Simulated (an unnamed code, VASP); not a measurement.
# Two plane-wave programs on CdS3

The input INCAR:

```
SYSTEM = CdS3
  PREC = Accurate
  ENCUT = 630
  EDIFF = 1E-7
  ISMEAR = 0
  SIGMA = 0.1
  LREAL = .False.
  LASPH = .True.
  NELM = 120
  ALGO = Normal
  ISIF = 3
  LWAVE = .False.
  LCHARG = .False.
  GGA = PE
  IBRION = 2
  NSW = 90
  EDIFFG = -0.04
  GGA_COMPAT = .False.
  NELMIN = 4
```

The input KPOINTS:

```
regular mesh
0
Gamma
  3 3 4
  0 0 0
```

The input POSCAR:

```
CdS3
1.0
    6.4075960300      0.0000000000      0.0000000000
   -3.2037980200      5.5491409400      0.0000000000
    0.0000000000      0.0000000000      4.8297095400
Cd S
2 6
Direct
    0.3333333300      0.6666666700      0.7500000000
    0.6666666700      0.3333333300      0.2500000000
    0.1798179900      0.3596359800      0.2500000000
    0.6403640200      0.8201820100      0.2500000000
    0.1798179900      0.8201820100      0.2500000000
    0.8201820100      0.6403640200      0.7500000000
    0.3596359800      0.1798179900      0.7500000000
    0.8201820100      0.1798179900      0.7500000000
```

Input for the unnamed code:

```yaml
crystal:
  lattice:
    - [6.40759603, 0.0, 0.0]
    - [-3.20379802, 5.54914094, 0.0]
    - [0.0, 0.0, 4.82970954]
  atoms:
    - { symbol: Cd, position: [0.33333333, 0.66666667, 0.75] }
    - { symbol: Cd, position: [0.66666667, 0.33333333, 0.25] }
    - { symbol: S, position: [0.17981799, 0.35963598, 0.25] }
    - { symbol: S, position: [0.64036402, 0.82018201, 0.25] }
    - { symbol: S, position: [0.17981799, 0.82018201, 0.25] }
    - { symbol: S, position: [0.82018201, 0.64036402, 0.75] }
    - { symbol: S, position: [0.35963598, 0.17981799, 0.75] }
    - { symbol: S, position: [0.82018201, 0.17981799, 0.75] }
basis:
  ecutwfc: 420
kpoints:
  mp_grid: { grid: [3, 3, 4] }
hamiltonian:
  xc: pbe
scf:
  occupations: { method: gaussian, width: 0.1 }
  lower_state_search: "off"
output:
  forces: true
  stress: true
  eigenvalues: true
relax:
  adjacent_minimum: "off"
  f_tol: 0.04
  max_steps: 70
  cell: { stress_tol: 0.4 }
```

Change from the starting cell: species swapped into the Ce3Ga type (P6_3/mmc, No. 194).

Alike in both runs: task relaxation of cell and atoms; functional PBE; k mesh 3 × 3 × 4; occupations gaussian, width 0.1 eV; no spin polarisation.

|  | VASP | unnamed code |
| --- | --- | --- |
| version | VASP 6.6.1 | unnamed code |
| potentials or method | VASP PAW PBE potentials, release 64 (Cd_sv_GW, S) | scalar-relativistic, plane waves, PAW |
| plane-wave cutoff (eV) | 630 | 420 |
| valence electrons in the cell | 76 | 76 |

|  | VASP | unnamed code | unnamed code less VASP |
| --- | --- | --- | --- |
| gap on the k mesh at the Fermi level, each at its own relaxed structure (eV) | none | none | - |
| relaxed volume (Å³/atom) | 25.98 | 26.01 | +0.030 |
| relaxed length of the cell vector where the two differ most in proportion (Å) | 5.504 | 5.539 | +0.0350 |

A gap of «none» marks a metal or a gap that the smearing closes.

The k mesh is coarse, so the values compare programs but aren't converged. Noted on VASP's run: the volume moved by over 15 %.

How long it took:

- unnamed code: 119 s of wall time on 1 thread of an Arm Neoverse N1, started by `dft run input.yaml --threads 1 --pin off --max-ram 2560MiB --backend cpu --events-out ev --progress --plain --runs-dir out`.

Each run was timed once on a shared host, so it is rough. The unnamed code's time covers its whole relaxation, of 13 steps. The unnamed code was a development build.
